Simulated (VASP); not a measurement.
# Si (I-42m) in VASP: single point with RPBE

Aim: the single point of Si with RPBE.

Program: VASP 6.6.1. These are calculated values, not measurements. Logs are shortened: lines on timing, memory, paths and dates and some standing lists are left out, and cuts for length are marked.

## 1. The cell of the first run

The structure is tetragonal, space group I-42m (No. 121). Conventional cell: a = 7.196 Å, b = 7.196 Å, c = 6.388 Å, α = 90.00°, β = 90.00°, γ = 90.00°. Within 3.1 Å of Si (site symmetry 1) lie 5 Si at 2.38 to 3.10 Å.

## 2. Single point, RPBE

Input file INCAR:

```
SYSTEM = Si
PREC     = Accurate       ! precision mode
ENCUT    = 500            ! plane-wave cutoff, eV
EDIFF    = 1E-6           ! SCF threshold, eV
ISMEAR   = 0              ! smearing method
SIGMA    = 0.1            ! smearing width, eV
LREAL    = .FALSE.        ! projectors in reciprocal space
LASPH    = .TRUE.         ! aspherical terms in the spheres
NELM     = 120            ! most SCF steps
ALGO     = Normal         ! electronic algorithm
ISIF     = 2              ! what is computed and relaxed
LWAVE    = .FALSE.        ! write WAVECAR
LCHARG   = .FALSE.        ! write CHGCAR
GGA      = RP             ! functional
NBANDS   = 26             ! bands
GGA_COMPAT= .FALSE.
```

Input file KPOINTS:

```
regular mesh
0
G
  8 8 8
  0 0 0
```

Input file POSCAR:

```
Si
1.0
   -3.5979879719      3.5979879719      3.1939858330
    3.5979879719     -3.5979879719      3.1939858330
    3.5979879719      3.5979879719     -3.1939858330
Si
8
Direct
    0.7652315051      0.1167139745      0.2345608411
    0.8821531334      0.5306706640      0.7654391589
    0.1167139745      0.7652315051      0.2345608411
    0.4693293360      0.2347684949      0.3514824694
    0.8832860255      0.1178468666      0.6485175306
    0.5306706640      0.8821531334      0.7654391589
    0.2347684949      0.4693293360      0.3514824694
    0.1178468666      0.8832860255      0.6485175306
```

Potentials or basis: VASP PAW PBE potentials, release 64 (Si).

Command:

```
$ cat potpaw_PBE.64/Si/POTCAR > POTCAR
$ mpirun -np 1 vasp_std > vasp.out
```

OUTCAR:

```text
SYSTEM = Si
   PREC = Accurate
   ENCUT = 500
   EDIFF = 1E-6
   ISMEAR = 0
   LREAL = .FALSE.
   LASPH = .TRUE.
   NELM = 120
   ISIF = 2
   GGA = RP

 ion  position               nearest neighbor table
   1  0.765  0.117  0.235-   4 2.38   5 2.38   6 2.39   7 2.40   2 3.10
   2  0.882  0.531  0.765-   5 2.38   4 2.38   3 2.39   8 2.40   1 3.10
   3  0.117  0.765  0.235-   7 2.38   8 2.38   2 2.39   4 2.40   6 3.10
   4  0.469  0.235  0.351-   1 2.38   2 2.38   7 2.39   3 2.40   5 3.10
   5  0.883  0.118  0.649-   2 2.38   1 2.38   8 2.39   6 2.40   4 3.10
   6  0.531  0.882  0.765-   8 2.38   7 2.38   1 2.39   5 2.40   3 3.10
   7  0.235  0.469  0.351-   3 2.38   6 2.38   4 2.39   1 2.40   8 3.10
   8  0.118  0.883  0.649-   6 2.38   3 2.38   5 2.39   2 2.40   7 3.10

  LATTYP: Found a body centered tetragonal cell.
 ALAT       =     7.1959759438
 C/A-ratio  =     0.8877144276

  Lattice vectors:

 A1 = (  -3.5979879719,   3.5979879719,   3.1939858330)
 A2 = (   3.5979879719,  -3.5979879719,   3.1939858330)
 A3 = (   3.5979879719,   3.5979879719,  -3.1939858330)

Analysis of symmetry for initial positions (statically):
=====================================================================
 Subroutine PRICEL returns:
 Original cell was already a primitive cell.

 Routine SETGRP: Setting up the symmetry group for a
 body centered tetragonal supercell.

 Subroutine GETGRP returns: Found  8 space group operations
 (whereof  8 operations were pure point group operations)
 out of a pool of 16 trial point group operations.

The static configuration has the point symmetry D_2d.

Analysis of symmetry for dynamics (positions and initial velocities):
=====================================================================
 Subroutine PRICEL returns:
 Original cell was already a primitive cell.

 Routine SETGRP: Setting up the symmetry group for a
 body centered tetragonal supercell.

 Subroutine GETGRP returns: Found  8 space group operations
 (whereof  8 operations were pure point group operations)
 out of a pool of 16 trial point group operations.

The dynamic configuration has the point symmetry D_2d.

 Subroutine INISYM returns: Found  8 space group operations
 (whereof  8 operations are pure point group operations),
 and found     1 'primitive' translations

----------------------------------------------------------------------------------------

                                     Primitive cell

  volume of cell :     165.3912

  direct lattice vectors                    reciprocal lattice vectors
    -3.597987972  3.597987972  3.193985833     0.000000000  0.138966557  0.156544213
     3.597987972 -3.597987972  3.193985833     0.138966557  0.000000000  0.156544213
     3.597987972  3.597987972 -3.193985833     0.138966557  0.138966557  0.000000000

  length of vectors
     6.007710079  6.007710079  6.007710079     0.209327004  0.209327004  0.196528389

  position of ions in fractional coordinates (direct lattice)
     0.765231505  0.116713975  0.234560841
     0.882153133  0.530670664  0.765439159
     0.116713975  0.765231505  0.234560841
     0.469329336  0.234768495  0.351482469
     0.883286025  0.117846867  0.648517531
     0.530670664  0.882153133  0.765439159
     0.234768495  0.469329336  0.351482469
     0.117846867  0.883286025  0.648517531

  ion indices of the primitive-cell ions
   primitive index   ion index
                 1           1
                 2           2
                 3           3
                 4           4
                 5           5
                 6           6
                 7           7
                 8           8

----------------------------------------------------------------------------------------

 KPOINTS: regular mesh

Automatic generation of k-mesh.
 Grid dimensions read from file:
 generate k-points for:    8    8    8

 Generating k-lattice:

  Cartesian coordinates                     Fractional coordinates (reciprocal lattice)
     0.000000000  0.017370820  0.019568027     0.125000000  0.000000000 -0.000000000
     0.017370820  0.000000000  0.019568027     0.000000000  0.125000000 -0.000000000
     0.017370820  0.017370820  0.000000000     0.000000000  0.000000000  0.125000000

  Length of vectors
     0.026165876  0.026165876  0.024566049

  Shift w.r.t. Gamma in fractional coordinates (k-lattice)
     0.000000000  0.000000000  0.000000000

 Subroutine IBZKPT returns following result:
 ===========================================

 Found     59 irreducible k-points:

 Following reciprocal coordinates:
            Coordinates               Weight
  0.000000  0.000000  0.000000      1.000000
  0.125000  0.000000 -0.000000      8.000000
  0.250000  0.000000 -0.000000      8.000000
  0.375000  0.000000 -0.000000      8.000000
  0.500000  0.000000 -0.000000      4.000000
  0.125000  0.125000 -0.000000      8.000000
[... 16 lines left out ...]
  0.250000  0.125000  0.125000     16.000000
  0.375000  0.125000  0.125000      8.000000
 [... further k-points ...]
   k-points           NKPTS =     59   k-points in BZ     NKDIM =     59   number of bands    NBANDS=     26
   number of dos      NEDOS =    301   number of ions     NIONS =      8
   total plane-waves  NPLWV = 110592
   dimension x,y,z NGX =    48 NGY =   48 NGZ =   48
   dimension x,y,z NGXF=    96 NGYF=   96 NGZF=   96
   ions per type =               8
   NGX,Y,Z   is equivalent  to a cutoff of  13.28, 13.28, 13.28 a.u.
   NGXF,Y,Z  is equivalent  to a cutoff of  26.57, 26.57, 26.57 a.u.
 SYSTEM =  Si
   PREC   = accura    normal or accurate (medium, high low for compatibility)
   ISTART =      0    job   : 0-new  1-cont  2-samecut
   ICHARG =      2    charge: 1-file 2-atom 10-const
   ISPIN  =      1    spin polarized calculation?
   LNONCOLLINEAR =      F non collinear calculations
   LSORBIT =      F    spin-orbit coupling
   LASPH  =      T    aspherical Exc in radial PAW
   ENCUT  =  500.0 eV  36.75 Ry    6.06 a.u.  10.95 10.95 10.95*2*pi/ulx,y,z
   NELM   =    120;   NELMIN=  2; NELMDL= -5     # of ELM steps
   EDIFF  = 0.1E-05   stopping-criterion for ELM
   LREAL  =      F    real-space projection
   EDIFFG = 0.1E-04   stopping-criterion for IOM
   NSW    =      0    number of steps for IOM
   IBRION =     -1    ionic relax: 0-MD 1-quasi-New 2-CG
   NFREE  =      0    steps in history (QN), initial steepest desc. (CG)
   ISIF   =      2    stress and relaxation
   ISYM   =      2    0-nonsym 1-usesym 2-fastsym
   POTIM  = 0.5000    time-step for ionic-motion
   TEBEG  =    0.0;   TEEND  =   0.0 temperature during run
   PSTRESS=    0.0 pullay stress
   NELECT =      32.0000    total number of electrons
   NUPDOWN=      -1.0000    fix difference up-down
   EMIN   =  10.00;   EMAX   =-10.00  energy-range for DOS
   EFERMI =   0.00;   METHOD = LEGACY
   ISMEAR =     0;   SIGMA  =   0.10  broadening in eV -4-tet -1-fermi 0-gaus
   EFERMI_NEDOS =   21; number of points for ismear=-14 and -15
   IALGO  =     38    algorithm
   IMIX   =      4    mixing-type and parameters
     AMIX     =   0.40;   BMIX     =  1.00
     AMIX_MAG =   1.60;   BMIX_MAG =  1.00
  volume/ion in A,a.u.               =      20.67       139.51
  Fermi-wavevector in a.u.,A,eV,Ry     =   0.946863  1.789312 12.198309  0.896550
  Thomas-Fermi vector in A             =   2.074902
   LORBIT       =      0    0 simple, 1 ext, 2 COOP (PROOUT), +10 PAW based schemes
   GGA     = RP    functional components
   LHFCALC =     F    Hartree Fock is set to
   AEXX    =    0.0000 exact exchange contribution
   IVDW    =     0    specifies the selected vdW correction
   LEPSILON=     F    determine dielectric tensor
   LRPA    =     F    only Hartree local field effects (RPA)
 non-spin polarized calculation
 Gauss-broadening in eV      SIGMA  =   0.10
  energy-cutoff  :      500.00
  volume of cell :      165.39
 maximum number of plane-waves:      4248
 NGX is ok and might be reduce to    48

 number of electron      31.9999999 magnetization

 Free energy of the ion-electron system (eV)
  ---------------------------------------------------
  ext. energy  EPLUGINS =         0.00000000
  ---------------------------------------------------
  free energy    TOTEN  =       -38.12245956 eV

  energy without entropy =      -38.11863002  energy(sigma->0) =      -38.12054479

 E-fermi :   5.5856     XC(G=0):  -9.2002

 val. band max:        5.5769926161   @ k =  -0.3750   0.5000   0.3750
 cond. band min:       5.7082817472   @ k =  -0.3750  -0.3750   0.3750
 fundamental gap:      0.1312891311
 Fermi energy:         5.5856281142

 k-point     1 :       0.0000    0.0000    0.0000
  band No.  band energies     occupation
      1      -6.6296      2.00000
      2      -2.9195      2.00000
      3      -2.4466      2.00000
      4      -2.4466      2.00000
      5      -0.9840      2.00000
      6      -0.9840      2.00000
[... 18 lines left out ...]
     25      10.1972      0.00000
     26      10.9668      0.00000

 k-point     2 :       0.1250    0.0000   -0.0000
  band No.  band energies     occupation
      1      -6.5469      2.00000
      2      -3.2469      2.00000
      3      -2.5855      2.00000
      4      -2.4832      2.00000
      5      -1.3154      2.00000
      6      -1.0341      2.00000
[... 18 lines left out ...]
     25      10.3985      0.00000
     26      10.7006      0.00000

 k-point     3 :       0.2500    0.0000   -0.0000
  band No.  band energies     occupation
      1      -6.3011      2.00000
      2      -3.9319      2.00000
      3      -2.8486      2.00000
      4      -2.5608      2.00000
      5      -1.5809      2.00000
      6      -1.1050      2.00000
[... 18 lines left out ...]
     25      10.3553      0.00000
     26      10.5967      0.00000

 k-point     4 :       0.3750    0.0000   -0.0000
  band No.  band energies     occupation
      1      -5.9009      2.00000
      2      -4.6656      2.00000
      3      -3.0475      2.00000
      4      -2.6301      2.00000
      5      -1.7651      2.00000
      6      -1.1587      2.00000
[... 18 lines left out ...]
     25      10.3449      0.00000
     26      10.6407      0.00000

 k-point     5 :       0.5000    0.0000   -0.0000
  band No.  band energies     occupation
      1      -5.4482      2.00000
      2      -5.2379      2.00000
      3      -3.1183      2.00000
      4      -2.6570      2.00000
      5      -1.8312      2.00000
      6      -1.1792      2.00000
[... 18 lines left out ...]
     25       9.9001      0.00000
     26      10.5744      0.00000

 k-point     6 :       0.1250    0.1250   -0.0000
  band No.  band energies     occupation
      1      -6.3699      2.00000
      2      -3.7427      2.00000
      3      -2.9403      2.00000
      4      -2.4239      2.00000
      5      -1.5710      2.00000
      6      -0.7515      2.00000
[... 427 lines left out ...]
 k-point    21 :       0.5000    0.5000   -0.0000
  band No.  band energies     occupation
      1      -5.9266      2.00000
      2      -4.4684      2.00000
      3      -3.6940      2.00000
      4      -1.9407      2.00000
      5      -1.7387      2.00000
      6      -1.1772      2.00000
[... 18 lines left out ...]
     25      10.5526      0.00000
     26      10.9103      0.00000

 k-point    22 :       0.1250    0.1250    0.1250
  band No.  band energies     occupation
      1      -6.1740      2.00000
      2      -4.0478      2.00000
      3      -3.5028      2.00000
      4      -1.9925      2.00000
      5      -1.9288      2.00000
      6      -0.4952      2.00000
[... 18 lines left out ...]
     25      10.1785      0.00000
     26      10.5062      0.00000

 k-point    23 :       0.2500    0.1250    0.1250
  band No.  band energies     occupation
      1      -5.7900      2.00000
      2      -4.6637      2.00000
      3      -3.7530      2.00000
      4      -2.2334      2.00000
      5      -1.7867      2.00000
      6      -0.4701      2.00000
[... 18 lines left out ...]
     25       9.9144      0.00000
     26      10.2424      0.00000

 k-point    24 :       0.3750    0.1250    0.1250
  band No.  band energies     occupation
      1      -5.3372      2.00000
      2      -5.2064      2.00000
      3      -3.8357      2.00000
      4      -2.3165      2.00000
      5      -1.7539      2.00000
      6      -0.4988      2.00000
[... 18 lines left out ...]
     25       9.7589      0.00000
     26      10.2339      0.00000

 [... further k-points ...]

------------------------ aborting loop because EDIFF is reached ----------------------------------------

  FORCE on cell =-STRESS in cart. coord.  units (eV):
  Direction    XX          YY          ZZ          XY          YZ          ZX
  --------------------------------------------------------------------------------------
  -------------------------------------------------------------------------------------
  Total        1.1719240      1.1719240      1.2450276      0.0000000     -0.0000000      0.0000000
  in kB       11.3526602     11.3526602     12.0608289      0.0000000     -0.0000000      0.0000000
  external PRESSURE =      11.5887164 kB  Pullay stress =       0.0000000 kB

 VOLUME and BASIS-vectors are now :
 -----------------------------------------------------------------------------
  energy-cutoff  :      500.00
  volume of cell :      165.39
      direct lattice vectors                 reciprocal lattice vectors
    -3.597987972  3.597987972  3.193985833     0.000000000  0.138966557  0.156544213
     3.597987972 -3.597987972  3.193985833     0.138966557  0.000000000  0.156544213
     3.597987972  3.597987972 -3.193985833     0.138966557  0.138966557  0.000000000

 POSITION                                       TOTAL-FORCE (eV/Angst)
 -----------------------------------------------------------------------------------
     -1.48941      3.17731      2.06774        -0.004025     -0.002308     -0.002580
      1.48941      4.01867      2.06774         0.004025      0.002308     -0.002580
      3.17731     -1.48941      2.06774        -0.002308     -0.004025     -0.002580
      0.42068      2.10858      1.12625         0.002308     -0.004025      0.002580
     -0.42068      5.08740      1.12625        -0.002308      0.004025      0.002580
      4.01867      1.48941      2.06774         0.002308      0.004025     -0.002580
      2.10858      0.42068      1.12625        -0.004025      0.002308      0.002580
      5.08740     -0.42068      1.12625         0.004025     -0.002308      0.002580
 -----------------------------------------------------------------------------------
    total drift:                                0.000000      0.000000      0.000000

  FREE ENERGIE OF THE ION-ELECTRON SYSTEM (eV)
  ---------------------------------------------------
  free  energy   TOTEN  =       -38.1224595570 eV

  energy  without entropy=      -38.1186300215  energy(sigma->0) =      -38.12054479
```

It took 4.5 min on 1 thread of Intel Xeon 8481C, shared host; peak memory 0.4 GiB.

What came out:

```yaml
Free_energy: -38.1225 eV
Pressure: 1.2 GPa
Largest_force: 0.005 eV/Å
Band_gap_on_the_k_mesh: zero (bands 16 and 17 overlap by 0.20 eV)
```

Forces in eV/Å, atoms in the order of the input:
```
Si  -0.004 -0.002 -0.003
Si   0.004  0.002 -0.003
Si  -0.002 -0.004 -0.003
Si   0.002 -0.004  0.003
Si  -0.002  0.004  0.003
Si   0.002  0.004 -0.003
Si  -0.004  0.002  0.003
Si   0.004 -0.002  0.003
```

Levels at points of the mesh, in eV from the Fermi level:
```tsv
k point	band 12	band 13	band 14	band 15	band 16	band 17	band 18	band 19	band 20	band 21
(0.00, 0.00, 0.00)	-3.46	-1.67	-0.79	-0.54	-0.54	1.89	2.46	2.46	3.53	3.53
(0.50, 0.00, 0.00)	-2.26	-2.06	-1.54	-1.16	-1.07	0.52	1.33	1.65	2.16	2.81
(0.50, 0.50, 0.00)	-1.80	-1.60	-1.56	-1.45	-1.44	1.08	1.09	1.40	2.38	2.49
(0.50, 0.50, 0.50)	-2.53	-0.79	-0.76	-0.76	-0.39	-0.06	1.45	1.84	2.62	2.87
```

Caveat: semilocal functionals underestimate gaps, and a narrow one can read as zero; the PAW data sets were made with another functional, which shifts forces and pressure a little.

The gap in the log of VASP goes by the Fermi energy; the results here count the filled bands.